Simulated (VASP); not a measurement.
# RaH2 (I4/mmm) in VASP: notebook

The runs below take RaH2 through single point, relaxation of shape and atoms at fixed volume, with PBE.

Program: VASP 6.6.1. These are calculated values, not measurements. Logs are shortened: lines on timing, memory, paths and dates and some standing lists are left out, and cuts for length are marked.

**1. The cell of the first run**

Symmetry: I4/mmm, No. 139, tetragonal system. The conventional cell has a = 4.636 Å, b = 4.636 Å, c = 6.544 Å, α = 90.00°, β = 90.00°, γ = 90.00°. Ra (site symmetry 4/mmm) has 8 H at 2.84 Å within 3.7 Å. H (site symmetry -4m2) has 4 Ra at 2.84 Å and 6 H at 3.27 to 3.28 Å within 3.7 Å.

**2. Single point, PBE**

INCAR

```
PREC = Accurate
ENCUT = 520
EDIFF = 1E-7
ISMEAR = 0
SIGMA = 0.05
LREAL = False
LASPH = True
NELM = 100
ALGO = Normal
ISIF = 2
LWAVE = False
LCHARG = False
GGA = PE
NBANDS = 13
```

KPOINTS

```
regular mesh
0
Gamma
  8 8 8
```

POSCAR

```
RaH2
1.0
   -2.3180223969      2.3180223969      3.2720006532
    2.3180223969     -2.3180223969      3.2720006532
    2.3180223969      2.3180223969     -3.2720006532
Ra H
1 2
Direct
    0.0000000000      0.0000000000      0.0000000000
    0.7500000000      0.2500000000      0.5000000000
    0.2500000000      0.7500000000      0.5000000000
```

Potentials or basis: VASP PAW PBE potentials, release 64 (Ra_sv, H).

Command:

```console
$ cat potpaw_PBE.64/Ra_sv/POTCAR potpaw_PBE.64/H/POTCAR > POTCAR
$ mpirun -np 1 vasp_std > vasp.out
```

OUTCAR:

```text
PREC = Accurate
   ENCUT = 520
   EDIFF = 1E-7
   ISMEAR = 0
   LREAL = False
   LASPH = True
   NELM = 100
   ISIF = 2
   GGA = PE

 ion  position               nearest neighbor table
   1  0.000  0.000  0.000-
   2  0.750  0.250  0.500-
   3  0.250  0.750  0.500-

  LATTYP: Found a body centered tetragonal cell.
 ALAT       =     4.6360447938
 C/A-ratio  =     1.4115483343

  Lattice vectors:

 A1 = (  -2.3180223969,   2.3180223969,   3.2720006532)
 A2 = (   2.3180223969,  -2.3180223969,   3.2720006532)
 A3 = (   2.3180223969,   2.3180223969,  -3.2720006532)

Analysis of symmetry for initial positions (statically):
=====================================================================
 Subroutine PRICEL returns:
 Original cell was already a primitive cell.

 Routine SETGRP: Setting up the symmetry group for a
 body centered tetragonal supercell.

 Subroutine GETGRP returns: Found 16 space group operations
 (whereof 16 operations were pure point group operations)
 out of a pool of 16 trial point group operations.

The static configuration has the point symmetry D_4h.

Analysis of symmetry for dynamics (positions and initial velocities):
=====================================================================
 Subroutine PRICEL returns:
 Original cell was already a primitive cell.

 Routine SETGRP: Setting up the symmetry group for a
 body centered tetragonal supercell.

 Subroutine GETGRP returns: Found 16 space group operations
 (whereof 16 operations were pure point group operations)
 out of a pool of 16 trial point group operations.

The dynamic configuration has the point symmetry D_4h.

 Subroutine INISYM returns: Found 16 space group operations
 (whereof 16 operations are pure point group operations),
 and found     1 'primitive' translations

----------------------------------------------------------------------------------------

                                     Primitive cell

  volume of cell :      70.3248

  direct lattice vectors                    reciprocal lattice vectors
    -2.318022397  2.318022397  3.272000653     0.000000000  0.215701108  0.152811705
     2.318022397 -2.318022397  3.272000653     0.215701108  0.000000000  0.152811705
     2.318022397  2.318022397 -3.272000653     0.215701108  0.215701108  0.000000000

  length of vectors
     4.631678307  4.631678307  4.631678307     0.264345201  0.264345201  0.305047433

  position of ions in fractional coordinates (direct lattice)
     0.000000000  0.000000000  0.000000000
     0.750000000  0.250000000  0.500000000
     0.250000000  0.750000000  0.500000000

  ion indices of the primitive-cell ions
   primitive index   ion index
                 1           1
                 2           2
                 3           3

----------------------------------------------------------------------------------------

 KPOINTS: regular mesh

Automatic generation of k-mesh.
 Grid dimensions read from file:
 generate k-points for:    8    8    8

 Generating k-lattice:

  Cartesian coordinates                     Fractional coordinates (reciprocal lattice)
     0.000000000  0.026962639  0.019101463     0.125000000 -0.000000000  0.000000000
     0.026962639  0.000000000  0.019101463    -0.000000000  0.125000000  0.000000000
     0.026962639  0.026962639  0.000000000     0.000000000  0.000000000  0.125000000

  Length of vectors
     0.033043150  0.033043150  0.038130929

  Shift w.r.t. Gamma in fractional coordinates (k-lattice)
     0.000000000  0.000000000  0.000000000

 Subroutine IBZKPT returns following result:
 ===========================================

 Found     59 irreducible k-points:

 Following reciprocal coordinates:
            Coordinates               Weight
  0.000000  0.000000  0.000000      1.000000
  0.125000  0.000000  0.000000      8.000000
  0.250000  0.000000  0.000000      8.000000
  0.375000 -0.000000  0.000000      8.000000
  0.500000  0.000000  0.000000      4.000000
  0.125000  0.125000  0.000000      8.000000
[... 16 lines left out ...]
  0.250000  0.125000  0.125000     16.000000
  0.375000  0.125000  0.125000      8.000000
 [... further k-points ...]
   k-points           NKPTS =     59   k-points in BZ     NKDIM =     59   number of bands    NBANDS=     13
   number of dos      NEDOS =    301   number of ions     NIONS =      3
   total plane-waves  NPLWV =  46656
   dimension x,y,z NGX =    36 NGY =   36 NGZ =   36
   dimension x,y,z NGXF=    72 NGYF=   72 NGZF=   72
   ions per type =               1   2
   NGX,Y,Z   is equivalent  to a cutoff of  12.92, 12.92, 12.92 a.u.
   NGXF,Y,Z  is equivalent  to a cutoff of  25.84, 25.84, 25.84 a.u.
 SYSTEM =  unknown system
   PREC   = accura    normal or accurate (medium, high low for compatibility)
   ISTART =      0    job   : 0-new  1-cont  2-samecut
   ICHARG =      2    charge: 1-file 2-atom 10-const
   ISPIN  =      1    spin polarized calculation?
   LNONCOLLINEAR =      F non collinear calculations
   LSORBIT =      F    spin-orbit coupling
   LASPH  =      T    aspherical Exc in radial PAW
   ENCUT  =  520.0 eV  38.22 Ry    6.18 a.u.   8.61  8.61  8.61*2*pi/ulx,y,z
   NELM   =    100;   NELMIN=  2; NELMDL= -5     # of ELM steps
   EDIFF  = 0.1E-06   stopping-criterion for ELM
   LREAL  =      F    real-space projection
   EDIFFG = 0.1E-05   stopping-criterion for IOM
   NSW    =      0    number of steps for IOM
   IBRION =     -1    ionic relax: 0-MD 1-quasi-New 2-CG
   NFREE  =      0    steps in history (QN), initial steepest desc. (CG)
   ISIF   =      2    stress and relaxation
   ISYM   =      2    0-nonsym 1-usesym 2-fastsym
   POTIM  = 0.5000    time-step for ionic-motion
   TEBEG  =    0.0;   TEEND  =   0.0 temperature during run
   PSTRESS=    0.0 pullay stress
   NELECT =      12.0000    total number of electrons
   NUPDOWN=      -1.0000    fix difference up-down
   EMIN   =  10.00;   EMAX   =-10.00  energy-range for DOS
   EFERMI =   0.00;   METHOD = LEGACY
   ISMEAR =     0;   SIGMA  =   0.05  broadening in eV -4-tet -1-fermi 0-gaus
   EFERMI_NEDOS =   21; number of points for ismear=-14 and -15
   IALGO  =     38    algorithm
   IMIX   =      4    mixing-type and parameters
     AMIX     =   0.40;   BMIX     =  1.00
     AMIX_MAG =   1.60;   BMIX_MAG =  1.00
  volume/ion in A,a.u.               =      23.44       158.19
  Fermi-wavevector in a.u.,A,eV,Ry     =   0.908028  1.715923 11.218195  0.824514
  Thomas-Fermi vector in A             =   2.031905
   LORBIT       =      0    0 simple, 1 ext, 2 COOP (PROOUT), +10 PAW based schemes
   GGA     = PE    functional components
   LHFCALC =     F    Hartree Fock is set to
   AEXX    =    0.0000 exact exchange contribution
   IVDW    =     0    specifies the selected vdW correction
   LEPSILON=     F    determine dielectric tensor
   LRPA    =     F    only Hartree local field effects (RPA)
 non-spin polarized calculation
 Gauss-broadening in eV      SIGMA  =   0.05
  energy-cutoff  :      520.00
  volume of cell :       70.32
 maximum number of plane-waves:      1920
 NGX is ok and might be reduce to    36
   NGX = 17   NGY = 17   NGZ = 17

 number of electron      12.0000000 magnetization

 Free energy of the ion-electron system (eV)
  ---------------------------------------------------
  ext. energy  EPLUGINS =         0.00000000
  ---------------------------------------------------
  free energy    TOTEN  =        -9.24262997 eV

  energy without entropy =       -9.24262997  energy(sigma->0) =       -9.24262997

 E-fermi :   1.1294     XC(G=0):  -7.6769

 val. band max:        0.8155852034   @ k =   0.0000   0.0000   0.0000
 cond. band min:       2.4407424793   @ k =   0.5000   0.5000   0.0000
 fundamental gap:      1.6251572759
 Fermi energy:         1.1294088791

 k-point     1 :       0.0000    0.0000    0.0000
  band No.  band energies     occupation
      1     -27.5827      2.00000
      2      -9.1013      2.00000
      3      -9.1003      2.00000
      4      -9.1003      2.00000
      5      -2.4725      2.00000
      6       0.8156      2.00000
      7       4.8632      0.00000
      8       4.8632      0.00000
      9       4.8735      0.00000
     10       7.0426      0.00000
     11       7.0613      0.00000
     12       8.4264      0.00000
     13       8.8540      0.00000

 k-point     2 :       0.1250    0.0000    0.0000
  band No.  band energies     occupation
      1     -27.5789      2.00000
      2      -9.2142      2.00000
      3      -9.1125      2.00000
      4      -9.1120      2.00000
      5      -2.2088      2.00000
      6       0.5622      2.00000
      7       4.9841      0.00000
      8       4.9915      0.00000
      9       5.3897      0.00000
     10       6.7444      0.00000
     11       6.7590      0.00000
     12       7.5530      0.00000
     13       9.4084      0.00000

 k-point     3 :       0.2500    0.0000    0.0000
  band No.  band energies     occupation
      1     -27.5697      2.00000
      2      -9.4652      2.00000
      3      -9.1401      2.00000
      4      -9.1400      2.00000
      5      -1.6330      2.00000
      6       0.2217      2.00000
      7       5.1098      0.00000
      8       5.1209      0.00000
      9       6.0341      0.00000
     10       6.6686      0.00000
     11       6.6747      0.00000
     12       7.4792      0.00000
     13      10.3571      0.00000
[... 305 lines left out ...]
 k-point    23 :       0.2500    0.1250    0.1250
  band No.  band energies     occupation
      1     -27.5554      2.00000
      2      -9.6423      2.00000
      3      -9.3435      2.00000
      4      -9.2115      2.00000
      5      -0.7071      2.00000
      6      -0.0185      2.00000
      7       3.9442      0.00000
      8       5.5115      0.00000
      9       6.4475      0.00000
     10       7.4907      0.00000
     11       8.0114      0.00000
     12       8.7835      0.00000
     13       9.5411      0.00000

 k-point    24 :       0.3750    0.1250    0.1250
  band No.  band energies     occupation
      1     -27.5524      2.00000
      2      -9.6867      2.00000
      3      -9.3744      2.00000
      4      -9.2285      2.00000
      5      -0.7119      2.00000
      6       0.2255      2.00000
      7       3.8977      0.00000
      8       5.3295      0.00000
      9       6.4863      0.00000
     10       7.8277      0.00000
     11       8.1435      0.00000
     12       8.4497      0.00000
     13      10.1946      0.00000

 [... further k-points ...]
[... 5 lines left out ...]
  --------------------------------------------------------------------------------------
  -------------------------------------------------------------------------------------
  Total       -0.0413386     -0.0413386     -0.0175208      0.0000000     -0.0000000      0.0000000
  in kB       -0.9417979     -0.9417979     -0.3991693      0.0000000     -0.0000000      0.0000000
  external PRESSURE =      -0.7609217 kB  Pullay stress =       0.0000000 kB

 VOLUME and BASIS-vectors are now :
 -----------------------------------------------------------------------------
  energy-cutoff  :      520.00
  volume of cell :       70.32
      direct lattice vectors                 reciprocal lattice vectors
    -2.318022397  2.318022397  3.272000653     0.000000000  0.215701108  0.152811705
     2.318022397 -2.318022397  3.272000653     0.215701108  0.000000000  0.152811705
     2.318022397  2.318022397 -3.272000653     0.215701108  0.215701108  0.000000000

 POSITION                                       TOTAL-FORCE (eV/Angst)
 -----------------------------------------------------------------------------------
      0.00000      0.00000      0.00000         0.000000     -0.000000      0.000000
      0.00000      2.31802      1.63600        -0.000000      0.000000     -0.000000
      2.31802      0.00000      1.63600         0.000000     -0.000000     -0.000000
 -----------------------------------------------------------------------------------
    total drift:                               -0.000000      0.000000      0.000000

  FREE ENERGIE OF THE ION-ELECTRON SYSTEM (eV)
  ---------------------------------------------------
  free  energy   TOTEN  =        -9.2426299675 eV

  energy  without entropy=       -9.2426299675  energy(sigma->0) =       -9.24262997
```

Run time: 52 s. Hardware: 1 thread of Intel Xeon 6975P-C (Granite Rapids), shared host; peak memory 0.25 GiB.

What came out:

- Free energy: -9.2426 eV
- Pressure: -0.1 GPa
- Band gap on the k mesh: 1.63 eV (least direct gap 1.87 eV)

Caveat: spin-orbit coupling is left out, which moves the levels of the heavy elements.

**3. Relaxation of shape and atoms at fixed volume, PBE**

INCAR

```
SYSTEM = RaH2
ALGO     = Normal         ! electronic algorithm
EDIFF    = 1E-6           ! SCF threshold, eV
EDIFFG   = -0.01          ! ionic threshold
ENCUT    = 600            ! plane-wave cutoff, eV
GGA      = PE             ! functional
IBRION   = 2              ! ionic algorithm
ISIF     = 4              ! what is computed and relaxed
ISMEAR   = 0              ! smearing method
LASPH    = .TRUE.         ! aspherical terms in the spheres
LCHARG   = .FALSE.        ! write CHGCAR
LREAL    = .FALSE.        ! projectors in reciprocal space
LWAVE    = .FALSE.        ! write WAVECAR
NELM     = 100            ! most SCF steps
NSW      = 60             ! ionic steps
PREC     = Accurate       ! precision mode
SIGMA    = 0.05           ! smearing width, eV
```

KPOINTS

```
k-points
0
G
  8 8 8
  0 0 0
```

POSCAR is that of step 2.

Potentials or basis: VASP PAW PBE potentials, release 64 (Ra_sv, H).

Command:

```console
$ cat potpaw_PBE.64/Ra_sv/POTCAR potpaw_PBE.64/H/POTCAR > POTCAR
$ mpirun -np 1 vasp_std > vasp.out
```

It took 64 s on 1 thread of Intel Xeon 6975P-C (Granite Rapids), shared host; peak memory 0.29 GiB.

The run converged. Its results:

| Property | Result |
| --- | --- |
| Free energy | -9.2428 eV |
| Pressure after relaxing | 0.0 GPa |
| Band gap on the k mesh | 1.63 eV (least direct gap 1.87 eV) |

Stress tensor (GPa, compression positive):
```
-0.08  0.00  0.00
 0.00 -0.08  0.00
 0.00  0.00  0.02
```

Final structure:
```cif
data_structure
_symmetry_space_group_name_H-M 'P 1'
_symmetry_Int_Tables_number 1
_cell_length_a 4.6317
_cell_length_b 4.6317
_cell_length_c 4.6317
_cell_angle_alpha 119.938
_cell_angle_beta 119.938
_cell_angle_gamma 90.108
_cell_volume 70.32
loop_
_atom_site_label
_atom_site_type_symbol
_atom_site_fract_x
_atom_site_fract_y
_atom_site_fract_z
_atom_site_occupancy
Ra1 Ra 0.00000 0.00000 0.00000 1
H1 H 0.75000 0.25000 0.50000 1
H2 H 0.25000 0.75000 0.50000 1
```

Levels at points of the mesh, in eV from the valence-band top:
| k point | band 4 | band 5 | band 6 | band 7 | band 8 | band 9 |
| --- | --- | --- | --- | --- | --- | --- |
| (0.00, 0.00, 0.00) | -9.92 | -3.29 | 0.00 | 4.05 | 4.05 | 4.06 |
| (0.50, 0.00, 0.00) | -9.99 | -2.09 | -0.23 | 4.07 | 4.08 | 5.12 |
| (0.50, 0.50, 0.00) | -10.12 | -1.56 | -0.25 | 1.63 | 6.87 | 6.88 |
| (0.50, 0.50, 0.50) | -10.13 | -1.57 | -0.24 | 1.63 | 6.87 | 6.87 |

Caveat: spin-orbit coupling is left out, which moves the levels of the heavy elements. A k mesh can miss the band edges.

**4. Single point, PBE**

INCAR

```
SYSTEM = RaH2
PREC = Accurate ; ENCUT = 520
EDIFF = 1E-6 ; ISMEAR = 0
SIGMA = 0.05 ; LREAL = .False.
LASPH = .True. ; NELM = 100
ALGO = Normal ; ISIF = 2
LWAVE = .False. ; LCHARG = .False.
GGA = PE ; NBANDS = 13
```

KPOINTS

```
regular mesh
0
Gamma
  8 8 8
  0 0 0
```

POSCAR is that of step 3.

Command:

```console
$ cat potpaw_PBE.64/Ra_sv/POTCAR potpaw_PBE.64/H/POTCAR > POTCAR
$ mpirun -np 1 vasp_std > vasp.out
```

Run time: 58 s. Hardware: 1 thread of Intel Xeon 6975P-C (Granite Rapids), shared host; peak memory 0.25 GiB.

It converged, with:

```yaml
Free_energy: -9.2426 eV
Pressure: -0.1 GPa
Band_gap_on_the_k_mesh: 1.62 eV (least direct gap 1.87 eV)
```

Levels at points of the mesh, in eV from the valence-band top:
| k point | band 2 | band 3 | band 4 | band 5 | band 6 | band 7 | band 8 | band 9 | band 10 | band 11 |
| --- | --- | --- | --- | --- | --- | --- | --- | --- | --- | --- |
| (0.00, 0.00, 0.00) | -9.92 | -9.92 | -9.92 | -3.29 | 0.00 | 4.05 | 4.05 | 4.06 | 6.23 | 6.24 |
| (0.50, 0.00, 0.00) | -10.59 | -10.00 | -10.00 | -2.09 | -0.23 | 4.07 | 4.08 | 5.12 | 6.99 | 7.59 |
| (0.50, 0.50, 0.00) | -10.59 | -10.13 | -10.12 | -1.56 | -0.25 | 1.62 | 6.87 | 6.88 | 7.75 | 7.87 |
| (0.50, 0.50, 0.50) | -10.59 | -10.13 | -10.13 | -1.57 | -0.24 | 1.63 | 6.87 | 6.87 | 7.75 | 7.87 |

Caveat: spin-orbit coupling is left out, which moves the levels of the heavy elements.
